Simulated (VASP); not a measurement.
The system is Mg3Sb2.

```
Sb Mg
1.0
     4.50432    0.00000    0.00000
    -2.25216    3.90086    0.00000
     0.00000    0.00000    7.12120
Sb Mg
2 3
Direct
  0.66667 0.33333 0.76500
  0.33333 0.66667 0.23500
  0.00000 0.00000 0.00000
  0.66667 0.33333 0.37000
  0.33333 0.66667 0.63000
```

| Item | Value |
| --- | --- |
| Program | VASP 6.6.1 |
| Task | relaxation of cell and atoms |
| Functional | PBE |
| Potentials or basis | VASP PAW PBE potentials, release 64 (Sb, Mg) |
| Cutoff | 300 eV |
| k mesh | 5 × 5 × 3 |
| Occupations | gaussian, width 0.03 eV |
| Spin | no spin polarisation |

At the start: pressure 3.7 GPa; volume 25.02 Å³/atom.

Task: How do energy, volume and symmetry change on relaxing?

Result: Over 10 steps the energy falls by 26.3 meV/atom and the volume is 26.62 Å³/atom (+6.4 %); space group P-3m1 (No. 164, to 0.1 Å) before and after.

Step by step:
| step | energy change (eV) | largest force (eV/Å) | pressure (GPa) | volume (Å³) |
| --- | --- | --- | --- | --- |
| 1 | 0.0000 | 0.6719 | 3.68 | 125.12 |
| 2 | -0.1191 | 0.1551 | -0.66 | 135.84 |
| 3 | -0.1212 | 0.2084 | -0.20 | 134.48 |
| 4 | -0.1257 | 0.1519 | -0.12 | 134.02 |
| 5 | -0.1301 | 0.0184 | 0.10 | 132.93 |
| 6 | -0.1308 | 0.0043 | -0.04 | 133.25 |
| 7 | -0.1308 | 0.0091 | -0.07 | 133.32 |
| 8 | -0.1309 | 0.0048 | 0.02 | 133.04 |
| 9 | -0.1309 | 0.0038 | 0.00 | 133.10 |
| 10 | -0.1317 | 0.0039 | 0.00 | 133.10 |

Final structure:
```
Sb Mg
1.0
     4.60101    0.00000    0.00000
    -2.30050    3.98459    0.00000
     0.00000    0.00000    7.26010
Sb Mg
2 3
Direct
  0.66667 0.33333 0.77455
  0.33333 0.66667 0.22545
  0.00000 0.00000 0.00000
  0.66667 0.33333 0.36758
  0.33333 0.66667 0.63242
```

Time and hardware: the PBE cell relaxation behind this (5 atoms in its input) took 95 s on one MPI rank of Intel Xeon Platinum 8375C (Ice Lake). The command was `mpirun -np 1 vasp_std > vasp.out`. The host was shared with other jobs, which can slow a run.
